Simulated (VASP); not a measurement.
# BaTiO3 (R-3m) in VASP: relaxation of cell and atoms with r2SCAN

Aim: the relaxation of cell and atoms of BaTiO3 with r2SCAN.

All numbers are computed with VASP 6.6.1; they aren't measurements. Logs are shortened: lines on timing, memory, paths and dates and some standing lists are left out, and cuts for length are marked.

## (1) The cell of the first run

Symmetry: R-3m, No. 166, trigonal system. Conventional cell: a = 5.697 Å, b = 5.697 Å, c = 7.007 Å, α = 90.00°, β = 90.00°, γ = 120.00°. Within 3.8 Å of Ba (site symmetry -3m) lie 12 O at 2.85 to 2.86 Å and 8 Ti at 3.49 to 3.50 Å. Ti (site symmetry -3m) has 6 O at 2.02 Å within 2.7 Å. Within 2.7 Å of O (site symmetry 2/m) lie 2 Ti at 2.02 Å.

## (2) Relaxation of cell and atoms, r2SCAN

POSCAR

```
BaTiO3
1.0
    2.8482561200      1.6444414400      2.3355603300
   -2.8482561200      1.6444414400      2.3355603300
    0.0000000000     -3.2888828800      2.3355603300
Ba Ti O
1 1 3
Direct
    0.0001460400      0.0001460400      0.0001460400
    0.5001460400      0.5001460400      0.5001460400
    0.5001460400      1.0001460400      0.5001460400
    0.5001460400      0.5001460400      1.0001460400
    1.0001460400      0.5001460400      0.5001460400
```

INCAR.step1

```
PREC = Accurate ; ENCUT = 660
ISMEAR = 0 ; SIGMA = 0.02
LREAL = False ; LASPH = True
NELM = 120 ; GGA = PE
ALGO = Normal ; EDIFF = 1E-5
LWAVE = True ; LCHARG = False
GGA_COMPAT = False ; IBRION = 2
ISIF = 3 ; EDIFFG = -0.005
NELMIN = 4 ; NSW = 100
```

INCAR.step2

```
PREC = Accurate ; ENCUT = 660
EDIFF = 1E-7 ; ISMEAR = 0
SIGMA = 0.02 ; LREAL = False
LASPH = True ; NELM = 120
ALGO = Normal ; ISIF = 3
LWAVE = False ; LCHARG = False
METAGGA = R2SCAN ; LMIXTAU = True
IBRION = 2 ; NSW = 100
EDIFFG = -0.002 ; ISTART = 1
GGA_COMPAT = False ; NELMIN = 4
```

KPOINTS

```
Automatic mesh
0
Gamma
  9 9 9
```

Potentials or basis: VASP PAW PBE potentials, release 64 (Ba_sv, Ti_sv, O).

Started as:

```bash
cat potpaw_PBE.64/Ba_sv/POTCAR potpaw_PBE.64/Ti_sv/POTCAR potpaw_PBE.64/O/POTCAR > POTCAR
cp INCAR.step1 INCAR
mpirun -np 1 vasp_std > vasp.out
cp INCAR.step2 INCAR
mpirun -np 1 vasp_std > vasp.out
```

OUTCAR:

```text
PREC = Accurate
   ENCUT = 660
   EDIFF = 1E-7
   ISMEAR = 0
   LREAL = False
   LASPH = True
   NELM = 120
   ISIF = 3
   METAGGA = R2SCAN
   IBRION = 2
   NSW = 100
   EDIFFG = -0.002
   ISTART = 1
   NELMIN = 4

 ion  position               nearest neighbor table
   1  0.000  0.000  0.000-   4 2.85   4 2.85   3 2.85   5 2.85   3 2.85   5 2.85   5 2.86   3 2.86
                             5 2.86   3 2.86   4 2.86   4 2.86   2 3.49   2 3.49   2 3.49   2 3.49
   2  0.500  0.500  0.500-   3 2.02   5 2.02   3 2.02   5 2.02   4 2.02   4 2.02   1 3.49   1 3.49
                             1 3.49   1 3.49   1 3.49   1 3.49   1 3.50   1 3.50
   3  0.500  0.000  0.500-   2 2.02   2 2.02   1 2.85   1 2.85   1 2.86   1 2.86
   4  0.500  0.500  0.000-   2 2.02   2 2.02   1 2.85   1 2.85   1 2.86   1 2.86
   5  0.000  0.500  0.500-   2 2.02   2 2.02   1 2.85   1 2.85   1 2.86   1 2.86

  LATTYP: Found a trigonal (rhomboedric) cell.
 ALAT       =     4.0338062241
 COS(alpha) =     0.0028556981

  Lattice vectors:

 A1 = (   2.8482561200,   1.6444414400,   2.3355603300)
 A2 = (  -2.8482561200,   1.6444414400,   2.3355603300)
 A3 = (   0.0000000000,  -3.2888828800,   2.3355603300)

Analysis of symmetry for initial positions (statically):
=====================================================================
 Subroutine PRICEL returns:
 Original cell was already a primitive cell.

 Routine SETGRP: Setting up the symmetry group for a
 trigonal (rhombohedral) supercell.

 Subroutine GETGRP returns: Found 12 space group operations
 (whereof  6 operations were pure point group operations)
 out of a pool of 12 trial point group operations.

The static configuration has the point symmetry C_3v.
 The point group associated with its full space group is D_3d.

Analysis of symmetry for dynamics (positions and initial velocities):
=====================================================================
 Subroutine PRICEL returns:
 Original cell was already a primitive cell.

 Routine SETGRP: Setting up the symmetry group for a
 trigonal (rhombohedral) supercell.

 Subroutine GETGRP returns: Found 12 space group operations
 (whereof  6 operations were pure point group operations)
 out of a pool of 12 trial point group operations.

The dynamic configuration has the point symmetry C_3v.
 The point group associated with its full space group is D_3d.

 Subroutine INISYM returns: Found 12 space group operations
 (whereof  6 operations are pure point group operations),
 and found     1 'primitive' translations

----------------------------------------------------------------------------------------

                                     Primitive cell

  volume of cell :      65.6357

  direct lattice vectors                    reciprocal lattice vectors
     2.848256120  1.644441440  2.335560330     0.175546011  0.101351537  0.142720926
    -2.848256120  1.644441440  2.335560330    -0.175546011  0.101351537  0.142720926
     0.000000000 -3.288882880  2.335560330     0.000000000 -0.202703073  0.142720926

  length of vectors
     4.033806221  4.033806221  4.033806224     0.247906835  0.247906835  0.247906834

  position of ions in fractional coordinates (direct lattice)
     0.000146040  0.000146040  0.000146040
     0.500146040  0.500146040  0.500146040
     0.500146040  0.000146040  0.500146040
     0.500146040  0.500146040  0.000146040
     0.000146040  0.500146040  0.500146040

  ion indices of the primitive-cell ions
   primitive index   ion index
                 1           1
                 2           2
                 3           3
                 4           4
                 5           5

----------------------------------------------------------------------------------------

 KPOINTS: Automatic mesh

Automatic generation of k-mesh.
 Grid dimensions read from file:
 generate k-points for:    9    9    9

 Generating k-lattice:

  Cartesian coordinates                     Fractional coordinates (reciprocal lattice)
     0.019505112  0.011261282  0.015857881     0.111111111  0.000000000  0.000000000
    -0.019505112  0.011261282  0.015857881     0.000000000  0.111111111  0.000000000
     0.000000000 -0.022522564  0.015857881     0.000000000  0.000000000  0.111111111

  Length of vectors
     0.027545204  0.027545204  0.027545204

  Shift w.r.t. Gamma in fractional coordinates (k-lattice)
     0.000000000  0.000000000  0.000000000

 Subroutine IBZKPT returns following result:
 ===========================================

 Found     85 irreducible k-points:

 Following reciprocal coordinates:
            Coordinates               Weight
  0.000000  0.000000  0.000000      1.000000
  0.111111 -0.000000  0.000000      6.000000
  0.222222 -0.000000  0.000000      6.000000
  0.333333 -0.000000 -0.000000      6.000000
  0.444444 -0.000000  0.000000      6.000000
  0.111111  0.111111  0.000000      6.000000
[... 16 lines left out ...]
 -0.333333  0.333333  0.000000      6.000000
  0.444444  0.444444  0.000000      6.000000
 [... further k-points ...]
   k-points           NKPTS =     85   k-points in BZ     NKDIM =     85   number of bands    NBANDS=     24
   number of dos      NEDOS =    301   number of ions     NIONS =      5
   total plane-waves  NPLWV =  46656
   dimension x,y,z NGX =    36 NGY =   36 NGZ =   36
   dimension x,y,z NGXF=    72 NGYF=   72 NGZF=   72
   ions per type =               1   1   3
   NGX,Y,Z   is equivalent  to a cutoff of  14.84, 14.84, 14.84 a.u.
   NGXF,Y,Z  is equivalent  to a cutoff of  29.67, 29.67, 29.67 a.u.
 SYSTEM =  unknown system
   PREC   = accura    normal or accurate (medium, high low for compatibility)
   ISTART =      1    job   : 0-new  1-cont  2-samecut
   ICHARG =      0    charge: 1-file 2-atom 10-const
   ISPIN  =      1    spin polarized calculation?
   LNONCOLLINEAR =      F non collinear calculations
   LSORBIT =      F    spin-orbit coupling
   LASPH  =      T    aspherical Exc in radial PAW
   ENCUT  =  660.0 eV  48.51 Ry    6.96 a.u.   8.45  8.45  8.45*2*pi/ulx,y,z
   NELM   =    120;   NELMIN=  4; NELMDL=  0     # of ELM steps
   EDIFF  = 0.1E-06   stopping-criterion for ELM
   LREAL  =      F    real-space projection
   EDIFFG = -.2E-02   stopping-criterion for IOM
   NSW    =    100    number of steps for IOM
   IBRION =      2    ionic relax: 0-MD 1-quasi-New 2-CG
   NFREE  =      1    steps in history (QN), initial steepest desc. (CG)
   ISIF   =      3    stress and relaxation
   ISYM   =      2    0-nonsym 1-usesym 2-fastsym
   POTIM  = 0.5000    time-step for ionic-motion
   TEBEG  =    0.0;   TEEND  =   0.0 temperature during run
   PSTRESS=    0.0 pullay stress
   NELECT =      40.0000    total number of electrons
   NUPDOWN=      -1.0000    fix difference up-down
   EMIN   =  10.00;   EMAX   =-10.00  energy-range for DOS
   EFERMI =   0.00;   METHOD = LEGACY
   ISMEAR =     0;   SIGMA  =   0.02  broadening in eV -4-tet -1-fermi 0-gaus
   EFERMI_NEDOS =   21; number of points for ismear=-14 and -15
   IALGO  =     38    algorithm
   IMIX   =      4    mixing-type and parameters
     AMIX     =   0.40;   BMIX     =  1.00
     AMIX_MAG =   1.60;   BMIX_MAG =  1.00
  volume/ion in A,a.u.               =      13.13        88.59
  Fermi-wavevector in a.u.,A,eV,Ry     =   1.387975  2.622892 26.211269  1.926474
  Thomas-Fermi vector in A             =   2.512145
   LORBIT       =      0    0 simple, 1 ext, 2 COOP (PROOUT), +10 PAW based schemes
   METAGGA = R2SCAN    functional components
   LHFCALC =     F    Hartree Fock is set to
   AEXX    =    0.0000 exact exchange contribution
   IVDW    =     0    specifies the selected vdW correction
   LEPSILON=     F    determine dielectric tensor
   LRPA    =     F    only Hartree local field effects (RPA)
 conjugate gradient relaxation of ions
 non-spin polarized calculation
 Gauss-broadening in eV      SIGMA  =   0.02
  energy-cutoff  :      660.00
  volume of cell :       65.64
 maximum number of plane-waves:      2546
 NGX is ok and might be reduce to    36

--------------------------------------- Ionic step        1  -------------------------------------------

 number of electron      39.9999996 magnetization

 Free energy of the ion-electron system (eV)
  ---------------------------------------------------
  ext. energy  EPLUGINS =         0.00000000
  ---------------------------------------------------
  free energy    TOTEN  =       -74.23840958 eV

  energy without entropy =      -74.23840958  energy(sigma->0) =      -74.23840958

------------------------ aborting loop because EDIFF is reached ----------------------------------------

  FORCE on cell =-STRESS in cart. coord.  units (eV):
  Direction    XX          YY          ZZ          XY          YZ          ZX
  --------------------------------------------------------------------------------------
  -------------------------------------------------------------------------------------
  Total       -1.2453890     -1.2453890     -1.6974245      0.0000000      0.0000000      0.0000000
  in kB      -30.4001556    -30.4001557    -41.4344187      0.0000000      0.0000000      0.0000000
  external PRESSURE =     -34.0782433 kB  Pullay stress =       0.0000000 kB
[... 141 lines left out ...]
  energy  without entropy=      -74.2530124540  energy(sigma->0) =      -74.25301245

--------------------------------------- Ionic step        5  -------------------------------------------

 number of electron      39.9999997 magnetization

 Free energy of the ion-electron system (eV)
  ---------------------------------------------------
  ext. energy  EPLUGINS =         0.00000000
  ---------------------------------------------------
  free energy    TOTEN  =       -74.25301275 eV

  energy without entropy =      -74.25301275  energy(sigma->0) =      -74.25301275

 E-fermi :   3.6848     XC(G=0): -11.8969

 val. band max:        3.4630839281   @ k =  -0.4444   0.4444   0.4444
 cond. band min:       5.6278143655   @ k =   0.0000   0.0000   0.0000
 fundamental gap:      2.1647304375
 Fermi energy:         3.6848134338

 k-point     1 :       0.0000    0.0000    0.0000
  band No.  band energies     occupation
      1     -55.3975      2.00000
      2     -30.5535      2.00000
      3     -30.5535      2.00000
      4     -30.5535      2.00000
      5     -21.9763      2.00000
      6     -14.3513      2.00000
[... 637 lines left out ...]
     23       7.7315      0.00000
     24       8.5436      0.00000

 [... further k-points ...]
[... 5 lines left out ...]
  --------------------------------------------------------------------------------------
  -------------------------------------------------------------------------------------
  Total       -0.0052619     -0.0052619     -0.0061754     -0.0000000      0.0000000      0.0000000
  in kB       -0.1310034     -0.1310034     -0.1537473     -0.0000000      0.0000000      0.0000000
  external PRESSURE =      -0.1385847 kB  Pullay stress =       0.0000000 kB
[... 20 lines left out ...]
  FREE ENERGIE OF THE ION-ELECTRON SYSTEM (eV)
  ---------------------------------------------------
  free  energy   TOTEN  =       -74.2530127459 eV

  energy  without entropy=      -74.2530127459  energy(sigma->0) =      -74.25301275

 reached required accuracy - stopping structural energy minimisation
```

Wall time 57 min (1 thread of Oxide Virtual Turin-like, shared host); peak memory 0.33 GiB.

What came out:

| Quantity | Value |
| --- | --- |
| Free energy | -74.2530 eV |
| Relaxed volume | 12.87 Å³/atom |
| Relaxed cell | a = 4.007 Å, b = 4.007 Å, c = 4.007 Å, α = 90.00°, β = 90.00°, γ = 90.00° |
| Space group after relaxing (to 0.1 Å) | Pm-3m (No. 221) |
| Energy gained by relaxing | 2.9 meV/atom |
| Ionic steps | 5 |
| Pressure after relaxing | 0.0 GPa |
| Band gap on the k mesh | 2.16 eV (least direct gap 2.29 eV) |

The path:
```tsv
step	energy change (eV)	largest force (eV/Å)	pressure (GPa)	volume (Å³)
1	0.0000	0.0000	-3.41	65.64
2	0.0015	0.0000	3.95	63.02
3	-0.0144	0.0000	0.04	64.34
4	-0.0146	0.0000	-0.01	64.35
5	-0.0146	0.0000	-0.01	64.35
```

Final structure:
```xyz
5
Lattice="2.8336 1.6360 2.3137 -2.8336 1.6360 2.3137 0.0000 -3.2720 2.3137" Properties=species:S:1:pos:R:3 pbc="T T T"
Ba    0.0000    0.0000    0.0010
Ti    0.0000    0.0000    3.4715
O     1.4168   -0.8180    2.3147
O     0.0000    1.6360    2.3147
O    -1.4168   -0.8180    2.3147
```

Caveat: the PAW data sets were made with another functional, which shifts forces and pressure a little; spin-orbit coupling is left out, which moves the levels of the heavy elements. A k mesh can miss the band edges.
